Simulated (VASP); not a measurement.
Write the native input for VASP 6.6.1 that does the following.

* Task: electric field gradients
* Functional: LDA
* Potentials or basis: VASP PAW LDA potentials, release 64 (La)
* Cutoff: 400 eV
* k mesh: 11 × 11 × 6
* Occupations: fermi-dirac, width 0.05 eV
* Spin: no spin polarisation
* Dipole correction: no
* Further INCAR settings: ALGO = Normal; EDIFF = 1e-08; NBANDS = 18

The structure of La lies in POSCAR:

```
La
1.0
    3.7500020507      0.0000000000      0.0000000000
   -1.8750010253      3.2475970401      0.0000000000
    0.0000000000      0.0000000000      6.1914000000
La
2
Direct
    0.3333333333      0.6666666667      0.2500000000
    0.6666666667      0.3333333333      0.7500000000
```

This cell differs from its parent crystal: zz strain of +2 %.

The input as run:

INCAR

```
PREC = Accurate
ENCUT = 400
EDIFF = 1E-8
ISMEAR = -1
SIGMA = 0.05
LREAL = F
LASPH = T
NELM = 200
ALGO = Normal
ISIF = 2
LWAVE = F
LCHARG = F
GGA = CA
LEFG = T
NBANDS = 18
GGA_COMPAT = F
LMAXMIX = 6
```

KPOINTS

```
regular mesh
0
Gamma
  11 11 6
```

Potentials or basis: VASP PAW LDA potentials, release 64 (La).

Run with:

```sh
$ cat potpaw_LDA.64/La/POTCAR > POTCAR
$ mpirun -np 1 vasp_std > vasp.out
```

It gave:

The pressure is -3.5 GPa, the band gap on the k mesh is zero (bands 11 and 12 overlap by 1.34 eV) and the largest electric field gradient by atom is La -5.7 V/Å².

Caveat: the cell differs from its parent crystal (zz strain of +2 %); the cell stands under tension; without QUAD_EFG the Cq values of the log hold for a quadrupole moment of 1 mb, not for the nuclei; spin-orbit coupling is left out, which moves the levels of the heavy elements.

Wall time 42 s on 1 thread of Intel Xeon 8481C, with other jobs on the host, peak memory 0.19 GiB.
